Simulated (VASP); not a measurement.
Set up this calculation in VASP 6.6.1, as the native input.

* Task: single point
* Functional: PBE
* Potentials or basis: VASP PAW PBE potentials, release 64 (Fe, Al)
* Cutoff: 600 eV
* k mesh: 1 × 1 × 1
* Occupations: fermi-dirac, width 0.1 eV
* Spin: collinear spin, antiferromagnetic start
* Starting moments: [4.0, -4.0, -4.0, 4.0, 0.0, 0.0, 0.0, 0.0] μB
* Dipole correction: no
* Further INCAR settings: ALGO = Normal; EDIFF = 1e-06; NBANDS = 36

The structure of AlFe lies in POSCAR:

```
AlFe
1.0
    6.1951993290      0.0000000000      0.0000000000
    0.0000000000      6.1951993290      0.0000000000
    0.0000000000      0.0000000000      3.0975996640
Fe Al
4 4
Direct
    0.0167509800      0.0172882350      0.0412960780
    0.0025549020      0.5274843140      0.0460019610
    0.5205156860      0.0252882350      0.0446686270
    0.5071823530      0.5162686270      0.0302372550
    0.2654960780      0.2736411760      0.5449823530
    0.2662019610      0.7739549020      0.5358058820
    0.7569470590      0.2670529410      0.5463941180
    0.7516921570      0.7711313730      0.5429431370
```

The input as run:

INCAR

```
PREC = Accurate ; ENCUT = 600
EDIFF = 1E-6 ; ISMEAR = -1
SIGMA = 0.1 ; LREAL = F
LASPH = T ; NELM = 200
ALGO = Normal ; ISIF = 2
LWAVE = F ; LCHARG = F
ISPIN = 2 ; MAGMOM = 4 -4 -4 4 0 0 0 0
LORBIT = 11 ; LMAXMIX = 4
GGA = PE ; NBANDS = 36
GGA_COMPAT = F
```

KPOINTS

```
Automatic mesh
0
Gamma
  1 1 1
```

Potentials or basis: VASP PAW PBE potentials, release 64 (Fe, Al).

The run is started by

```console
$ cat potpaw_PBE.64/Fe/POTCAR potpaw_PBE.64/Al/POTCAR > POTCAR
$ mpirun -np 1 vasp_gam > vasp.out
```

Results of the run:

| Quantity | Value |
| --- | --- |
| Pressure | -15.5 GPa |
| Largest force | 0.414 eV/Å |
| Net moment | 0.38 μB per cell |
| Site moments | Fe +2.61, -2.63, -2.02, +2.42; Al -0.00, +0.00 (each value once) μB |
| Valence electrons inside the program's atomic spheres | Fe 7.01, 7.00, 7.11, 7.08; Al 0.75, 0.76 (each value once) |

Caveat: the k points lie up to 2.03 Å⁻¹ apart, too coarse for converged energies, forces and pressures.

Run time: 2.7 min on 1 thread of Intel Xeon 8481C (shared host), peak memory 0.3 GiB.
